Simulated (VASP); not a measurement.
# ZnSe (F-43m) in VASP: vibrations by perturbation theory with LDA

Aim: the vibrations by perturbation theory of ZnSe with LDA.

All numbers are computed with VASP 6.6.1; they aren't measurements. Logs are shortened: lines on timing, memory, paths and dates and some standing lists are left out, and cuts for length are marked.

## Step 1: The cell of the first run

The structure is cubic, space group F-43m (No. 216). Conventional cell: a = 5.567 Å, b = 5.567 Å, c = 5.567 Å, α = 90.00°, β = 90.00°, γ = 90.00°. Within 3.2 Å of Zn (site symmetry -43m) lie 4 Se at 2.41 Å. Within 3.2 Å of Se (site symmetry -43m) lie 4 Zn at 2.41 Å.

## Step 2: Vibrations by perturbation theory, LDA

The input, INCAR:

```
SYSTEM = ZnSe
  PREC = Accurate
  ENCUT = 500
  EDIFF = 1E-8
  ISMEAR = 0
  SIGMA = 0.01
  LREAL = .FALSE.
  LASPH = .TRUE.
  NELM = 120
  ALGO = Normal
  ISIF = 2
  LWAVE = .FALSE.
  LCHARG = .FALSE.
  IBRION = 8
  NSW = 1
  LEPSILON = .TRUE.
  GGA_COMPAT = .FALSE.
```

The input, KPOINTS:

```
regular mesh
0
G
  8 8 8
  0 0 0
```

The input, POSCAR:

```
ZnSe
1.0
    0.0000000000      2.7835739637      2.7835739637
    2.7835739637      0.0000000000      2.7835739637
    2.7835739637      2.7835739637      0.0000000000
Zn Se
1 1
Direct
    0.0000000000      0.0000000000      0.0000000000
    0.2500000000      0.2500000000      0.2500000000
```

Potentials or basis: VASP PAW LDA potentials, release 64 (Zn, Se).

Run with:

```bash
$ cat potpaw_LDA.64/Zn/POTCAR potpaw_LDA.64/Se/POTCAR > POTCAR
$ mpirun -np 1 vasp_std > vasp.out
```

OUTCAR:

```text
SYSTEM = ZnSe
   PREC = Accurate
   ENCUT = 500
   EDIFF = 1E-8
   ISMEAR = 0
   LREAL = .FALSE.
   LASPH = .TRUE.
   NELM = 120
   ISIF = 2
   IBRION = 8
   NSW = 1
   LEPSILON = .TRUE.

 ion  position               nearest neighbor table
   1  0.000  0.000  0.000-   2 2.41   2 2.41   2 2.41   2 2.41
   2  0.250  0.250  0.250-   1 2.41   1 2.41   1 2.41   1 2.41

  LATTYP: Found a face centered cubic cell.
 ALAT       =     5.5671479274

  Lattice vectors:

 A1 = (   0.0000000000,   2.7835739637,   2.7835739637)
 A2 = (   2.7835739637,   0.0000000000,   2.7835739637)
 A3 = (   2.7835739637,   2.7835739637,   0.0000000000)

Analysis of symmetry for initial positions (statically):
=====================================================================
 Subroutine PRICEL returns:
 Original cell was already a primitive cell.

 Routine SETGRP: Setting up the symmetry group for a
 face centered cubic supercell.

 Subroutine GETGRP returns: Found 24 space group operations
 (whereof 24 operations were pure point group operations)
 out of a pool of 48 trial point group operations.

The static configuration has the point symmetry T_d .

Analysis of symmetry for dynamics (positions and initial velocities):
=====================================================================
 Subroutine PRICEL returns:
 Original cell was already a primitive cell.

 Routine SETGRP: Setting up the symmetry group for a
 face centered cubic supercell.

 Subroutine GETGRP returns: Found 24 space group operations
 (whereof 24 operations were pure point group operations)
 out of a pool of 48 trial point group operations.

The dynamic configuration has the point symmetry T_d .

 Subroutine INISYM returns: Found 24 space group operations
 (whereof 24 operations are pure point group operations),
 and found     1 'primitive' translations

----------------------------------------------------------------------------------------

                                     Primitive cell

  volume of cell :      43.1358

  direct lattice vectors                    reciprocal lattice vectors
     0.000000000  2.783573964  2.783573964    -0.179625189  0.179625189  0.179625189
     2.783573964  0.000000000  2.783573964     0.179625189 -0.179625189  0.179625189
     2.783573964  2.783573964  0.000000000     0.179625189  0.179625189 -0.179625189

  length of vectors
     3.936568051  3.936568051  3.936568051     0.311119954  0.311119954  0.311119954

  position of ions in fractional coordinates (direct lattice)
     0.000000000  0.000000000  0.000000000
     0.250000000  0.250000000  0.250000000

  ion indices of the primitive-cell ions
   primitive index   ion index
                 1           1
                 2           2

----------------------------------------------------------------------------------------

 KPOINTS: regular mesh

Automatic generation of k-mesh.
 Grid dimensions read from file:
 generate k-points for:    8    8    8

 Generating k-lattice:

  Cartesian coordinates                     Fractional coordinates (reciprocal lattice)
[... 532 lines left out ...]

 Free energy of the ion-electron system (eV)
  ---------------------------------------------------
  ---------------------------------------------------
  free energy    TOTEN  =        -0.88826934 eV

  energy without entropy =       -0.88826934

------------------------ aborting loop because EDIFF is reached ----------------------------------------

--------------------------------------- Ionic step        2  -------------------------------------------

------------------------ aborting loop because EDIFF is reached ----------------------------------------

--------------------------------------- Ionic step        3  -------------------------------------------

------------------------ aborting loop because EDIFF is reached ----------------------------------------

 PIEZOELECTRIC TENSOR FIELD DIRECTION 3  (e Angst)
 -----------------------------------------------------------------------------
    -0.00023 -1.86844  0.00000           (  0.00000  0.03355  0.00000)
    -1.86844 -0.00023  0.00000           (  0.03355  0.00000  0.00000)
     0.00000  0.00000 -0.00119           (  0.00000  0.00000 -0.00000)

 PIEZOELECTRIC TENSOR FIELD DIRECTION 3  (C/m^2)
 -----------------------------------------------------------------------------
    -0.00008 -0.69399  0.00000
    -0.69399 -0.00008  0.00000
     0.00000  0.00000 -0.00044

--------------------------------------- Ionic step        4  -------------------------------------------

------------------------ aborting loop because EDIFF is reached ----------------------------------------

[... ionic steps 5 to 6 ...]

--------------------------------------- Ionic step        7  -------------------------------------------

 Free energy of the ion-electron system (eV)
  ---------------------------------------------------
  ---------------------------------------------------
  free energy    TOTEN  =        -0.08237725 eV

  energy without entropy =       -0.08237725

------------------------ aborting loop because EDIFF is reached ----------------------------------------

 INTERNAL STRAIN TENSOR  FOR ION    2  DIRECTION 1   (eV/Angst):
 -----------------------------------------------------------------------------
     0.00804  0.00000  0.00000
     0.00000  0.00206 -6.29887
     0.00000 -6.29887  0.00206

 MACROSCOPIC STATIC DIELECTRIC TENSOR (including local field effects in DFT)
 ------------------------------------------------------
           8.070172     0.000000     0.000000
           0.000000     8.070172    -0.000000
          -0.000000     0.000000     8.070172
 ------------------------------------------------------

 PIEZOELECTRIC TENSOR (including local field effects)  for field in x, y, z        (e  Angst)
          XX          YY          ZZ          XY          YZ          ZX
  --------------------------------------------------------------------------------
  x     0.00000    -0.00000    -0.00000     0.00000    -1.88512     0.00000
  y    -0.00000    -0.00000     0.00000     0.00000     0.00000    -1.88512
  z     0.00000    -0.00000     0.00000    -1.88512     0.00000     0.00000

 PIEZOELECTRIC TENSOR (including local field effects)  for field in x, y, z        (C/m^2)
          XX          YY          ZZ          XY          YZ          ZX
  --------------------------------------------------------------------------------
  x     0.00000    -0.00000    -0.00000     0.00000    -0.70018     0.00000
  y    -0.00000    -0.00000     0.00000     0.00000     0.00000    -0.70018
  z     0.00000    -0.00000     0.00000    -0.70018     0.00000     0.00000

 BORN EFFECTIVE CHARGES (including local field effects) (in |e|, cummulative output)
 ---------------------------------------------------------------------------------
 ion    1
    1     2.00441     0.00000     0.00000
    2     0.00000     2.00441     0.00000
    3     0.00000     0.00000     2.00441
 ion    2
    1    -2.00441     0.00000     0.00000
    2     0.00000    -2.00441     0.00000
    3     0.00000     0.00000    -2.00441

 INTERNAL STRAIN TENSOR FOR ION    2 for displacements in x,y,z  (eV/Angst):
          X           Y           Z          XY          YZ          ZX
  --------------------------------------------------------------------------------
  x     0.00000     0.00000     0.00000     0.00000    -6.29887     0.00000
  y     0.00000     0.00000     0.00000     0.00000     0.00000    -6.29887
  z     0.00000     0.00000     0.00000    -6.29887     0.00000     0.00000

 SECOND DERIVATIVES (NOT SYMMETRIZED)
 ------------------------------------
               1X          1Y          1Z          2X          2Y          2Z
  1X    -6.302170    0.000000    0.000000    6.302170    0.000000    0.000000
  1Y     0.000000   -6.302170    0.000000    0.000000    6.302170    0.000000
  1Z     0.000000    0.000000   -6.302170    0.000000    0.000000    6.302170
  2X     6.381512    0.000000    0.000000   -6.381512    0.000000    0.000000
  2Y     0.000000    6.381512    0.000000    0.000000   -6.381512    0.000000
  2Z     0.000000    0.000000    6.381512    0.000000    0.000000   -6.381512

 Eigenvectors and eigenvalues of the dynamical matrix
 ----------------------------------------------------

   1 f  =    6.580849 THz    41.348695 2PiTHz  219.513499 cm-1    27.216193 meV
             X         Y         Z           dx          dy          dz
      0.000000  0.000000  0.000000     0.737496    0.000000    0.000000
      1.391787  1.391787  1.391787    -0.675351    0.000000    0.000000
[... 21 lines left out ...]
   6 f/i=    0.020504 THz     0.128830 2PiTHz    0.683936 cm-1     0.084797 meV
             X         Y         Z           dx          dy          dz
      0.000000  0.000000  0.000000    -0.389058   -0.525667    0.168544
      1.391787  1.391787  1.391787    -0.424859   -0.574038    0.184054

--------------------------------------------------------------------------------------------------------

 MACROSCOPIC STATIC DIELECTRIC TENSOR IONIC CONTRIBUTION
 ------------------------------------------------------
           2.657523    -0.000000    -0.000000
          -0.000000     2.657523     0.000000
          -0.000000     0.000000     2.657523
 ------------------------------------------------------

 ELASTIC MODULI CONTR FROM IONIC RELAXATION (kBar)
 Direction    XX          YY          ZZ          XY          YZ          ZX
 --------------------------------------------------------------------------------
 XX          -0.0000     -0.0000     -0.0000      0.0000      0.0000      0.0000
 YY          -0.0000     -0.0000     -0.0000      0.0000      0.0000      0.0000
 ZZ          -0.0000     -0.0000     -0.0000      0.0000      0.0000      0.0000
 XY           0.0000      0.0000      0.0000   -232.4611      0.0000     -0.0000
 YZ           0.0000      0.0000      0.0000      0.0000   -232.4611      0.0000
 ZX           0.0000      0.0000      0.0000     -0.0000      0.0000   -232.4611
 --------------------------------------------------------------------------------

 PIEZOELECTRIC TENSOR IONIC CONTR  for field in x, y, z        (C/m^2)
          XX          YY          ZZ          XY          YZ          ZX
  --------------------------------------------------------------------------------
  x    -0.00000    -0.00000    -0.00000    -0.00000     0.73958    -0.00000
  y    -0.00000    -0.00000    -0.00000     0.00000    -0.00000     0.73958
  z    -0.00000    -0.00000    -0.00000     0.73958    -0.00000     0.00000
```

Run time: 4 min. Hardware: 1 thread of Intel Xeon 8481C, shared host; peak memory 0.27 GiB.

Results:

| Item | Value |
| --- | --- |
| Electronic dielectric tensor (diagonal) | 8.07 |
| Born charges (mean of the diagonal) | Zn +2.00; Se -2.00 e |
| Highest phonon frequency at Γ, LO-TO splitting left out | 220 cm⁻¹ |

Phonon frequencies in cm⁻¹ (negative: imaginary):
| q point | frequencies |
| --- | --- |
| (0.000, 0.000, 0.000) | -1 -1 -1 220 220 220 |

Electronic dielectric tensor:
```
8.07 0.00 0.00
0.00 8.07 0.00
0.00 0.00 8.07
```

Born effective charge tensors (e):
atom 1, Zn
```
2.00 0.00 0.00
0.00 2.00 0.00
0.00 0.00 2.00
```
atom 2, Se
```
-2.00  0.00  0.00
 0.00 -2.00  0.00
 0.00  0.00 -2.00
```
